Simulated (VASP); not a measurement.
Input of a VASP 6.6.1 run:

INCAR

```
PREC = Accurate ; ENCUT = 520
EDIFF = 1E-8 ; ISMEAR = -1
SIGMA = 0.08 ; LREAL = F
LASPH = T ; NELM = 80
ALGO = Normal ; ISIF = 2
LWAVE = F ; LCHARG = F
GGA = PE ; LEFG = T
NBANDS = 12
```

File KPOINTS:

```
Automatic mesh
0
Gamma
  16 16 16
```

Contents of POSCAR:

```
Cu
1.0
   -1.4134162538      1.4134162538      1.4134162538
    1.4134162538     -1.4134162538      1.4134162538
    1.4134162538      1.4134162538     -1.4134162538
Cu
1
Direct
    0.0000000000      0.0000000000      0.0000000000
```

Potentials or basis: VASP PAW PBE potentials, release 64 (Cu).

Run with:

```sh
$ cat potpaw_PBE.64/Cu/POTCAR > POTCAR
$ mpirun -np 1 vasp_std > vasp.out
```

(1) Estimate the pressure.

## Answers

(1) 10.4 GPa.

Caveat: without QUAD_EFG the Cq values of the log hold for a quadrupole moment of 1 mb, not for the nuclei.

Timing: the VASP run behind this took 26 s of wall time on one MPI rank of Intel Xeon Platinum 8259CL (Skylake/Cascade Lake). The host was shared with other jobs, which can slow a run.
